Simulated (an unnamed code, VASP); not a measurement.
**ReP in VASP and in the unnamed code**

POSCAR

```
ReP
1.0
    0.0000000000      2.4458509780      2.4458509780
    2.4458509780      0.0000000000      2.4458509780
    2.4458509780      2.4458509780      0.0000000000
Re P
1 1
Direct
    0.5000000000      0.5000000000      0.5000000000
    0.0000000000      0.0000000000      0.0000000000
```

The input INCAR.step1:

```
SYSTEM = ReP
PREC = Accurate
ENCUT = 520
ISMEAR = 0
SIGMA = 0.05
LREAL = .False.
LASPH = .True.
NELM = 150
LMAXMIX = 4
LDAU = .True.
LDAUTYPE = 2
LDAUL = 2 -1
LDAUU = 1 0
LDAUJ = 0 0
NBANDS = 13
GGA = PE
ALGO = Normal
EDIFF = 1E-4
LWAVE = .True.
LCHARG = .False.
```

Contents of INCAR.step2:

```
SYSTEM = ReP
PREC = Accurate
ENCUT = 520
EDIFF = 1E-6
ISMEAR = 0
SIGMA = 0.05
LREAL = .False.
LASPH = .True.
NELM = 150
ALGO = Normal
ISIF = 2
LWAVE = .False.
LCHARG = .False.
LMAXMIX = 4
LDAU = .True.
LDAUTYPE = 2
LDAUL = 2 -1
LDAUU = 1 0
LDAUJ = 0 0
LDAUPRINT = 1
METAGGA = R2SCAN
LMIXTAU = .True.
NBANDS = 13
ISTART = 1
```

The input KPOINTS:

```
regular mesh
0
Gamma
  12 12 12
  0 0 0
```

Input for the unnamed code:

```yaml
crystal:
  lattice:
    - [0.0, 2.445850978, 2.445850978]
    - [2.445850978, 0.0, 2.445850978]
    - [2.445850978, 2.445850978, 0.0]
  atoms:
    - { symbol: Re, position: [0.5, 0.5, 0.5] }
    - { symbol: P, position: [0.0, 0.0, 0.0] }
basis:
  ecutwfc: 500
  ecutrho_ratio: 4
  precision: f64
kpoints:
  mp_grid: { grid: [12, 12, 12] }
hamiltonian:
  xc: r2scan
  hubbard: { sites: [{ species: Re, l: d, u_eff: 1.0 }], double_counting: fll }
scf:
  occupations: { method: gaussian, width: 0.05 }
  eigensolver: { kind: davidson }
output:
  forces: true
  stress: true
  write_density: true
  write_potential: true
  elf: true
  volumetric_format: npy
```

Alike in both runs: task single point; functional r2SCAN; k mesh 12 × 12 × 12; occupations gaussian, width 0.05 eV; no spin polarisation; Hubbard terms Re d U = 1.0 eV.

|  | VASP | unnamed code |
| --- | --- | --- |
| version | VASP 6.6.1 | unnamed code |
| potentials or method | VASP PAW PBE potentials, release 64 (Re, P) | scalar-relativistic, plane waves, PAW |
| plane-wave cutoff (eV) | 520 | 500 |
| valence electrons in the cell | 12 | 20 |

The unnamed code gave:

* gap on the k mesh at the Fermi level (eV): none
* pressure (GPa): -0.6

Task: Which values does VASP return?

Result: gap on the k mesh at the Fermi level (eV): none; pressure (GPa): 1.0.

VASP's potentials were made for PBE, not for r2SCAN. The programs project onto different local orbitals, so the same U acts differently, and such runs can settle in different states. A gap of «none» marks a metal or a gap that the smearing closes. VASP's potentials hold 12 valence electrons a cell and the unnamed code's 20, so a difference there can come from the potentials and not from the codes. The unnamed code's warnings: filled band counts differ across k points.

Neither program's run includes spin-orbit coupling.

How long it took:

- unnamed code: 4.4 s of wall time on 2 threads of an Arm Neoverse V1, started by `dft run input.yaml --threads 2 --pin off --max-ram 2662MiB --backend cpu --events-out ev --progress --plain --runs-dir out`.

Each time is that of a single run on a host shared with other jobs, which can slow it. A run may also have computed things that aren't shown. The unnamed code was a development build.
